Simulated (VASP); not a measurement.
# SnTe (R3m) in VASP: relaxation of cell and atoms with PBE+D3(BJ)

Aim: the relaxation of cell and atoms of SnTe with PBE+D3(BJ).

Everything below comes from runs of VASP 6.6.1. Logs are shortened: lines on timing, memory, paths and dates and some standing lists are left out, and cuts for length are marked.

### Step 1. The cell of the first run

Symmetry: R3m, No. 160, trigonal system. The conventional cell has a = 4.394 Å, b = 4.394 Å, c = 11.578 Å, α = 90.00°, β = 90.00°, γ = 120.00°. Sn (site symmetry 3m) has 6 Te at 2.95 to 3.46 Å within 3.9 Å. Within 3.9 Å of Te (site symmetry 3m) lie 6 Sn at 2.95 to 3.46 Å.

### Step 2. Relaxation of cell and atoms, PBE+D3(BJ)

INCAR

```
SYSTEM = SnTe
  ALGO = Normal
  EDIFF = 1E-6
  EDIFFG = -0.005
  ENCUT = 600
  GGA = PE
  IBRION = 2
  ISIF = 3
  ISMEAR = 0
  IVDW = 12
  LASPH = .True.
  LCHARG = .False.
  LREAL = .False.
  LWAVE = .False.
  NELM = 80
  NSW = 100
  PREC = Accurate
  SIGMA = 0.02
```

KPOINTS

```
k-points
0
Gamma
  12 12 12
  0 0 0
```

POSCAR

```
SnTe
1.0
    2.1972355900      1.2685745600      3.8594948000
   -2.1972355900      1.2685745600      3.8594948000
    0.0000000000     -2.5371491200      3.8594948000
Sn Te
1 1
Direct
    0.9922231900      0.9922231900      0.9922231900
    0.5287768100      0.5287768100      0.5287768100
```

Potentials or basis: VASP PAW PBE potentials, release 64 (Sn_d, Te).

Started as:

```console
$ cat potpaw_PBE.64/Sn_d/POTCAR potpaw_PBE.64/Te/POTCAR > POTCAR
$ mpirun -np 1 vasp_std > vasp.out
```

OUTCAR:

```text
SYSTEM = SnTe
   EDIFF = 1E-6
   EDIFFG = -0.005
   ENCUT = 600
   GGA = PE
   IBRION = 2
   ISIF = 3
   ISMEAR = 0
   IVDW = 12
   LASPH = .True.
   LREAL = .False.
   NELM = 80
   NSW = 100
   PREC = Accurate
 IVDW          = 12

 ion  position               nearest neighbor table
   1  0.992  0.992  0.992-   2 2.95   2 2.95   2 2.95   2 3.46   2 3.46   2 3.46
   2  0.529  0.529  0.529-   1 2.95   1 2.95   1 2.95   1 3.46   1 3.46   1 3.46

  LATTYP: Found a trigonal (rhomboedric) cell.
 ALAT       =     4.6187472071
 COS(alpha) =     0.5473788335

  Lattice vectors:

 A1 = (   2.1972355900,   1.2685745600,   3.8594948000)
 A2 = (  -2.1972355900,   1.2685745600,   3.8594948000)
 A3 = (   0.0000000000,  -2.5371491200,   3.8594948000)

Analysis of symmetry for initial positions (statically):
=====================================================================
 Subroutine PRICEL returns:
 Original cell was already a primitive cell.

 Routine SETGRP: Setting up the symmetry group for a
 trigonal (rhombohedral) supercell.

 Subroutine GETGRP returns: Found  6 space group operations
 (whereof  6 operations were pure point group operations)
 out of a pool of 12 trial point group operations.

The static configuration has the point symmetry C_3v.

Analysis of symmetry for dynamics (positions and initial velocities):
=====================================================================
 Subroutine PRICEL returns:
 Original cell was already a primitive cell.

 Routine SETGRP: Setting up the symmetry group for a
 trigonal (rhombohedral) supercell.

 Subroutine GETGRP returns: Found  6 space group operations
 (whereof  6 operations were pure point group operations)
 out of a pool of 12 trial point group operations.

The dynamic configuration has the point symmetry C_3v.

 Subroutine INISYM returns: Found  6 space group operations
 (whereof  6 operations are pure point group operations),
 and found     1 'primitive' translations

----------------------------------------------------------------------------------------

                                     Primitive cell

  volume of cell :      64.5467

  direct lattice vectors                    reciprocal lattice vectors
     2.197235590  1.268574560  3.859494800     0.227558666  0.131381057  0.086367090
    -2.197235590  1.268574560  3.859494800    -0.227558666  0.131381057  0.086367090
     0.000000000 -2.537149120  3.859494800     0.000000000 -0.262762114  0.086367090

  length of vectors
     4.618747207  4.618747207  4.618747208     0.276592124  0.276592124  0.276592124

  position of ions in fractional coordinates (direct lattice)
     0.992223190  0.992223190  0.992223190
     0.528776810  0.528776810  0.528776810

  ion indices of the primitive-cell ions
   primitive index   ion index
                 1           1
                 2           2

----------------------------------------------------------------------------------------

 KPOINTS: k-points

Automatic generation of k-mesh.
 Grid dimensions read from file:
 generate k-points for:   12   12   12

 Generating k-lattice:

  Cartesian coordinates                     Fractional coordinates (reciprocal lattice)
     0.018963222  0.010948421  0.007197257     0.083333333 -0.000000000 -0.000000000
    -0.018963222  0.010948421  0.007197257    -0.000000000  0.083333333 -0.000000000
     0.000000000 -0.021896843  0.007197257    -0.000000000 -0.000000000  0.083333333

  Length of vectors
     0.023049344  0.023049344  0.023049344

  Shift w.r.t. Gamma in fractional coordinates (k-lattice)
     0.000000000  0.000000000  0.000000000

 Subroutine IBZKPT returns following result:
 ===========================================

 Found    189 irreducible k-points:

 Following reciprocal coordinates:
            Coordinates               Weight
  0.000000  0.000000  0.000000      1.000000
  0.083333  0.000000  0.000000      6.000000
  0.166667  0.000000  0.000000      6.000000
  0.250000  0.000000  0.000000      6.000000
  0.333333 -0.000000  0.000000      6.000000
  0.416667  0.000000 -0.000000      6.000000
[... 16 lines left out ...]
  0.500000  0.166667 -0.000000     12.000000
 -0.416667  0.166667  0.000000     12.000000
 [... further k-points ...]
   k-points           NKPTS =    189   k-points in BZ     NKDIM =    189   number of bands    NBANDS=     14
   number of dos      NEDOS =    301   number of ions     NIONS =      2
   total plane-waves  NPLWV =  64000
   dimension x,y,z NGX =    40 NGY =   40 NGZ =   40
   dimension x,y,z NGXF=    80 NGYF=   80 NGZF=   80
   ions per type =               1   1
   NGX,Y,Z   is equivalent  to a cutoff of  14.40, 14.40, 14.40 a.u.
   NGXF,Y,Z  is equivalent  to a cutoff of  28.79, 28.79, 28.79 a.u.
 SYSTEM =  SnTe
   PREC   = accura    normal or accurate (medium, high low for compatibility)
   ISTART =      0    job   : 0-new  1-cont  2-samecut
   ICHARG =      2    charge: 1-file 2-atom 10-const
   ISPIN  =      1    spin polarized calculation?
   LNONCOLLINEAR =      F non collinear calculations
   LSORBIT =      F    spin-orbit coupling
   LASPH  =      T    aspherical Exc in radial PAW
   ENCUT  =  600.0 eV  44.10 Ry    6.64 a.u.   9.22  9.22  9.22*2*pi/ulx,y,z
   NELM   =     80;   NELMIN=  2; NELMDL= -5     # of ELM steps
   EDIFF  = 0.1E-05   stopping-criterion for ELM
   LREAL  =      F    real-space projection
   EDIFFG = -.5E-02   stopping-criterion for IOM
   NSW    =    100    number of steps for IOM
   IBRION =      2    ionic relax: 0-MD 1-quasi-New 2-CG
   NFREE  =      1    steps in history (QN), initial steepest desc. (CG)
   ISIF   =      3    stress and relaxation
   ISYM   =      2    0-nonsym 1-usesym 2-fastsym
   POTIM  = 0.5000    time-step for ionic-motion
   TEBEG  =    0.0;   TEEND  =   0.0 temperature during run
   PSTRESS=    0.0 pullay stress
   NELECT =      20.0000    total number of electrons
   NUPDOWN=      -1.0000    fix difference up-down
   EMIN   =  10.00;   EMAX   =-10.00  energy-range for DOS
   EFERMI =   0.00;   METHOD = LEGACY
   ISMEAR =     0;   SIGMA  =   0.02  broadening in eV -4-tet -1-fermi 0-gaus
   EFERMI_NEDOS =   21; number of points for ismear=-14 and -15
   IALGO  =     38    algorithm
   IMIX   =      4    mixing-type and parameters
     AMIX     =   0.40;   BMIX     =  1.00
     AMIX_MAG =   1.60;   BMIX_MAG =  1.00
  volume/ion in A,a.u.               =      32.27       217.79
  Fermi-wavevector in a.u.,A,eV,Ry     =   1.107797  2.093432 16.697253  1.227213
  Thomas-Fermi vector in A             =   2.244316
   LORBIT       =      0    0 simple, 1 ext, 2 COOP (PROOUT), +10 PAW based schemes
   GGA     = PE    functional components
   LHFCALC =     F    Hartree Fock is set to
   AEXX    =    0.0000 exact exchange contribution
   IVDW    =    12    specifies the selected vdW correction
   LEPSILON=     F    determine dielectric tensor
   LRPA    =     F    only Hartree local field effects (RPA)
 conjugate gradient relaxation of ions
 non-spin polarized calculation
 Gauss-broadening in eV      SIGMA  =   0.02
  energy-cutoff  :      600.00
  volume of cell :       64.55
 maximum number of plane-waves:      2182
 NGX is ok and might be reduce to    40
   NGX = 19   NGY = 19   NGZ = 19

--------------------------------------- Ionic step        1  -------------------------------------------

 number of electron      19.9999999 magnetization

 Free energy of the ion-electron system (eV)
  ---------------------------------------------------
  ext. energy  EPLUGINS =         0.00000000
  ---------------------------------------------------
  free energy    TOTEN  =        -7.48653618 eV

  energy without entropy =       -7.48653618  energy(sigma->0) =       -7.48653618

------------------------ aborting loop because EDIFF is reached ----------------------------------------

 Edisp (eV)   -0.77754

 E8    (eV) :    -0.3666

  FORCE on cell =-STRESS in cart. coord.  units (eV):
  Direction    XX          YY          ZZ          XY          YZ          ZX
  --------------------------------------------------------------------------------------
  -------------------------------------------------------------------------------------
  Total       0.69355     0.69355     0.29482     0.00000    -0.00000     0.00000
  in kB      17.21517    17.21517     7.31795     0.00000    -0.00000     0.00000
  external pressure =       13.92 kB  Pullay stress =        0.00 kB
[... 97 lines left out ...]
  FREE ENERGIE OF THE ION-ELECTRON SYSTEM (eV)
  ---------------------------------------------------
  free  energy   TOTEN  =        -8.2959466934 eV

  energy  without entropy=       -8.2959466934  energy(sigma->0) =       -8.29594669

[... ionic steps 4 to 22 ...]

--------------------------------------- Ionic step       23  -------------------------------------------

 number of electron      20.0000001 magnetization

------------------------ aborting loop because EDIFF is reached ----------------------------------------

 Edisp (eV)   -0.79927

 E8    (eV) :    -0.3767
[... 69 lines left out ...]
  energy  without entropy=       -8.3449996977  energy(sigma->0) =       -8.34499998

--------------------------------------- Ionic step       25  -------------------------------------------

 number of electron      20.0000001 magnetization

 Free energy of the ion-electron system (eV)
  ---------------------------------------------------
  ext. energy  EPLUGINS =         0.00000000
  ---------------------------------------------------
  free energy    TOTEN  =        -7.54606645 eV

  energy without entropy =       -7.54606593  energy(sigma->0) =       -7.54606619

 E-fermi :   6.9721     XC(G=0):  -9.4779

 val. band max:        6.9303873447   @ k =   0.5000   0.5000   0.5000
 cond. band min:       7.0140741376   @ k =   0.5000   0.0000   0.0000
 fundamental gap:      0.0836867929
 Fermi energy:         6.9721060219

 k-point     1 :       0.0000    0.0000    0.0000
  band No.  band energies     occupation
      1     -14.9856      2.00000
      2     -14.9856      2.00000
      3     -14.9802      2.00000
      4     -14.9801      2.00000
      5     -14.9801      2.00000
      6      -5.8635      2.00000
      7       2.2240      2.00000
      8       4.7764      2.00000
      9       4.7809      2.00000
     10       4.7809      2.00000
     11      10.2573      0.00000
     12      10.2573      0.00000
     13      10.2585      0.00000
     14      11.6733      0.00000
[... 375 lines left out ...]
 k-point    24 :      -0.4167    0.1667    0.0000
  band No.  band energies     occupation
      1     -14.9926      2.00000
      2     -14.9892      2.00000
      3     -14.9775      2.00000
      4     -14.9742      2.00000
      5     -14.9730      2.00000
      6      -4.4901      2.00000
      7      -1.1613      2.00000
      8       3.4116      2.00000
      9       4.6219      2.00000
     10       5.5545      2.00000
     11       8.0461      0.00000
     12       8.1755      0.00000
     13      10.0001      0.00000
     14      13.4500      0.00000

 [... further k-points ...]

------------------------ aborting loop because EDIFF is reached ----------------------------------------

 Edisp (eV)   -0.79894

 E8    (eV) :    -0.3765

  FORCE on cell =-STRESS in cart. coord.  units (eV):
  Direction    XX          YY          ZZ          XY          YZ          ZX
  --------------------------------------------------------------------------------------
  -------------------------------------------------------------------------------------
  Total       0.00433     0.00433    -0.00069    -0.00000     0.00000    -0.00000
  in kB       0.11040     0.11040    -0.01751    -0.00000     0.00000    -0.00000
  external pressure =        0.07 kB  Pullay stress =        0.00 kB
[... 17 lines left out ...]
  FREE ENERGIE OF THE ION-ELECTRON SYSTEM (eV)
  ---------------------------------------------------
  free  energy   TOTEN  =        -8.3450047204 eV

  energy  without entropy=       -8.3450041936  energy(sigma->0) =       -8.34500446

 reached required accuracy - stopping structural energy minimisation
```

It took 69 min on 1 thread of Oxide Virtual Turin-like, shared host; peak memory 0.41 GiB.

What came out:

```yaml
Free_energy: -8.3450 eV
Relaxed_volume: 31.39 Å³/atom
Relaxed_cell: a = 4.462 Å, b = 4.462 Å, c = 4.462 Å, α = 59.98°, β = 59.98°, γ = 59.98°
Space_group_after_relaxing_to_0.1_Å: Fm-3m (No. 225)
Energy_gained_by_relaxing: 40.5 meV/atom
Ionic_steps: 25
Pressure_after_relaxing: 0.0 GPa
Band_gap_on_the_k_mesh: 0.08 eV
Dispersion_energy_per_atom: -0.399 eV
```

The path:
| step | energy change (eV) | largest force (eV/Å) | pressure (GPa) | volume (Å³) |
| --- | --- | --- | --- | --- |
| 1 | 0.0000 | 0.5877 | 1.39 | 64.55 |
| 2 | -0.0310 | 0.2128 | -0.34 | 67.20 |
| 3 | -0.0319 | 0.1458 | -0.51 | 67.77 |
| 4 | -0.0389 | 0.1610 | -0.69 | 66.93 |
| 5 | -0.0598 | 0.1838 | -0.13 | 64.43 |
| 6 | -0.0453 | 0.1673 | 2.99 | 59.59 |
| 7 | -0.0650 | 0.1935 | 0.71 | 62.84 |
| 8 | -0.0690 | 0.1576 | 0.58 | 62.81 |
| 9 | -0.0767 | 0.0809 | 0.33 | 62.70 |
| 10 | -0.0780 | 0.0070 | 0.25 | 62.44 |
| 11 | -0.0792 | 0.0293 | 0.24 | 62.54 |
| 12 | -0.0800 | 0.0233 | -0.07 | 62.95 |
| 13 | -0.0800 | 0.0218 | -0.13 | 63.05 |
| 14 | -0.0803 | 0.0185 | -0.07 | 62.95 |
| 15 | -0.0804 | 0.0174 | -0.02 | 62.87 |
| 16 | -0.0805 | 0.0173 | 0.00 | 62.84 |
| 17 | -0.0805 | 0.0153 | 0.02 | 62.85 |
| 18 | -0.0806 | 0.0140 | -0.02 | 62.86 |
| 19 | -0.0807 | 0.0085 | -0.06 | 62.89 |
| 20 | -0.0808 | 0.0016 | -0.14 | 62.94 |
| 21 | -0.0809 | 0.0013 | -0.09 | 62.92 |
| 22 | -0.0809 | 0.0010 | -0.03 | 62.86 |
| 23 | -0.0809 | 0.0002 | 0.05 | 62.76 |
| 24 | -0.0809 | 0.0017 | -0.04 | 62.81 |
| 25 | -0.0809 | 0.0000 | 0.01 | 62.78 |

Final structure:
```xyz
2
Lattice="2.2302 1.2876 3.6437 -2.2302 1.2876 3.6437 0.0000 -2.5752 3.6437" Properties=species:S:1:pos:R:3 pbc="T T T"
Sn    0.0000    0.0000    0.1117
Te    0.0000    0.0000    5.5834
```

Caveat: spin-orbit coupling is left out, which moves the levels of the heavy elements. A k mesh can miss the band edges.
